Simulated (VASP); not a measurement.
Write the native input for VASP 6.6.1 that does the following.

| Item | Value |
| --- | --- |
| Task | single point |
| Functional | PBE |
| Potentials or basis | VASP PAW PBE potentials, release 64 (Zn, O) |
| Cutoff | 600 eV |
| k mesh | 4 × 4 × 4 |
| Occupations | gaussian, width 0.2 eV |
| Spin | no spin polarisation |
| Dipole correction | no |
| Further INCAR settings | ALGO = Normal; EDIFF = 1e-06; NBANDS = 39 |

The structure of Zn2O lies in POSCAR:

```
Zn2O
1.0
    4.5903339128      0.0000000000      0.0000000000
    0.0000000000      4.5903339128      0.0000000000
    0.0000000000      0.0000000000      4.5903339128
Zn O
4 2
Direct
    0.2500000000      0.2500000000      0.2500000000
    0.2500000000      0.7500000000      0.7500000000
    0.7500000000      0.7500000000      0.2500000000
    0.7500000000      0.2500000000      0.7500000000
    0.0000000000      0.0000000000      0.0000000000
    0.5000000000      0.5000000000      0.5000000000
```

The cell was generated, and may not be a known phase.

The input as run:

INCAR

```
PREC = Accurate
ENCUT = 600
EDIFF = 1E-6
ISMEAR = 0
SIGMA = 0.2
LREAL = False
LASPH = True
NELM = 120
ALGO = Normal
ISIF = 2
LWAVE = False
LCHARG = False
GGA = PE
NBANDS = 39
GGA_COMPAT = False
```

KPOINTS

```
regular mesh
0
Gamma
  4 4 4
```

Potentials or basis: VASP PAW PBE potentials, release 64 (Zn, O).

The run is started by

```bash
$ cat potpaw_PBE.64/Zn/POTCAR potpaw_PBE.64/O/POTCAR > POTCAR
$ mpirun -np 1 vasp_std > vasp.out
```

It gave:

```json
{
  "Pressure": "0.6 GPa",
  "Band gap on the k mesh": "zero (bands 30 and 31 overlap by 1.15 eV)"
}
```

Wall time 56 s on 1 thread of Intel Xeon 8481C (shared host), peak memory 0.24 GiB.
